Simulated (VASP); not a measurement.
# ZnCu2SnSe4: single point with PBE

ZnCu2SnSe4:

```
Sn Se Zn Cu
1.0
    -3.00106    3.00106    5.73983
     3.00106   -3.00106    5.73983
     3.00106    3.00106   -5.73983
Sn Se Zn Cu
1 4 1 2
Direct
  0.50000 0.50000 0.00000
  0.36396 0.88768 0.99142
  0.89625 0.37254 0.00858
  0.11232 0.10375 0.47629
  0.62746 0.63604 0.52371
  0.75000 0.25000 0.50000
  0.00000 0.00000 0.00000
  0.25000 0.75000 0.50000
```

```
Program                : VASP 6.6.1
Task                   : single point
Functional             : PBE
Potentials or basis    : VASP PAW PBE potentials, release 64 (Sn_d, Se, Zn, Cu)
Cutoff                 : 520 eV
k mesh                 : 5 × 5 × 5
Occupations            : fermi-dirac, width 0.05 eV
Spin                   : no spin polarisation
Dipole correction      : no
Further INCAR settings : ALGO = Normal; EDIFF = 1e-06; NBANDS = 46
```

```json
{
 "Pressure": "-3.5 GPa",
 "Largest force": "0.018 eV/Å",
 "Band gap on the k mesh": "0.13 eV"
}
```

Forces in eV/Å, atoms in the order of the input:
```
Sn   0.000  0.000  0.000
Se  -0.005  0.013 -0.011
Se   0.005 -0.013 -0.011
Se   0.013  0.005  0.011
Se  -0.013 -0.005  0.011
Zn   0.000  0.000  0.000
Cu   0.000  0.000  0.000
Cu   0.000  0.000  0.000
```

Stress tensor (GPa, compression positive):
```
-3.94  0.00  0.00
 0.00 -3.94  0.00
 0.00  0.00 -2.65
```

Levels at points of the mesh, in eV from the valence-band top:
| k point | band 33 | band 34 | band 35 | band 36 | band 37 | band 38 | band 39 | band 40 |
| --- | --- | --- | --- | --- | --- | --- | --- | --- |
| (0.00, 0.00, 0.00) | -1.19 | -0.37 | 0.00 | 0.00 | 0.13 | 1.85 | 2.09 | 3.48 |

Run time: 3.2 min on 1 thread of Intel(R) Xeon(R) 6975P-C (Granite Rapids), with other jobs on the host, peak memory 0.55 GiB.

Caveat: the cell stands under tension; semilocal functionals underestimate gaps, and a narrow one can read as zero; spin-orbit coupling is left out, which moves the levels of the heavy elements. A k mesh can miss the band edges.
